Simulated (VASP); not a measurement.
Input of a VASP 6.6.1 run:

INCAR

```
SYSTEM = Cr
PREC = Accurate
ENCUT = 520
EDIFF = 1E-7
ISMEAR = 0
SIGMA = 0.05
LREAL = .FALSE.
LASPH = .TRUE.
NELM = 80
ALGO = Normal
ISIF = 2
LWAVE = .FALSE.
LCHARG = .FALSE.
GGA = CA
NBANDS = 12
```

KPOINTS

```
regular mesh
0
G
  22 22 22
  0 0 0
```

File POSCAR:

```
Cr
1.0
   -1.3753891008      1.3753891008      1.3753891008
    1.3753891008     -1.3753891008      1.3753891008
    1.3753891008      1.3753891008     -1.3753891008
Cr
1
Direct
    0.0000000000      0.0000000000      0.0000000000
```

Potentials or basis: VASP PAW LDA potentials, release 64 (Cr_pv).

The run is started by

```sh
$ cat potpaw_LDA.64/Cr_pv/POTCAR > POTCAR
$ mpirun -np 1 vasp_std > vasp.out
```

**Question.** Predict the band gap on the k mesh.

**Answer.** Zero (band 6 reaches 15.22 eV, above the bottom of band 7 at 11.30 eV).

**Question.** What does it give for the pressure?

**Answer.** 13.6 GPa.

Caveat: the run has no spin polarisation. Spin polarisation is off, so any magnetic state and its effect on volume and gap are missing.

Cost: the LDA single point behind this took 43 s of wall time on one MPI rank of AMD EPYC 7R43 (Zen 3). The host was shared with other jobs, which can slow a run.
